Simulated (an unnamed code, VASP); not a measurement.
# One calculation of PbSeS, two programs

```
Pb S Se
1.0
     3.89399    0.00000    0.00000
    -1.94699    3.37229    0.00000
     0.00000    0.00000   30.13158
Pb S Se
1 1 1
Direct
  0.00000 0.00000 0.30042
  0.33333 0.66667 0.35051
  0.66667 0.33333 0.24514
```

Alike in both runs: task single point; functional LDA; k mesh 12 × 12 × 1; no spin polarisation.

|  | VASP | unnamed code |
| --- | --- | --- |
| version | VASP 6.6.1 | unnamed code |
| potentials or method | VASP PAW LDA potentials, release 64 (Pb_d, S, Se) | plane waves, PAW |
| plane-wave cutoff (eV) | 520 | 420 |
| occupations | gaussian, width 0.01 eV | fixed |
| valence electrons in the cell | 26 | 36 |

```csv
,VASP,unnamed code,unnamed code less VASP
gap on the k mesh at the Fermi level (eV),0.22,0.20,-0.017
rms of the force components (eV/Å),0.089,0.093,+0.0037
```

LDA's correlation is that of Perdew and Zunger in VASP and of Perdew and Wang (1992) in the unnamed code. Atom by atom the forces differ by 0.007 eV/Å (rms over components). VASP's potentials hold 26 valence electrons a cell and the unnamed code's 36, so a difference there can come from the potentials and not from the codes. The unnamed code's warnings: metallic iterate, xc potential rough in thin density.

Neither program's run includes spin-orbit coupling.

How long it took:

- unnamed code: 3.7 s of wall time on 4 threads of an Intel Xeon 6975P-C (Granite Rapids), started by `dft run input.yaml --threads 4 --pin off --max-ram 5529MiB --backend cpu --events-out ev --progress --plain --runs-dir out`.

Each run was timed once on a host shared with other jobs, which can slow it. A time includes anything else that the run computed. The unnamed code was a development build.
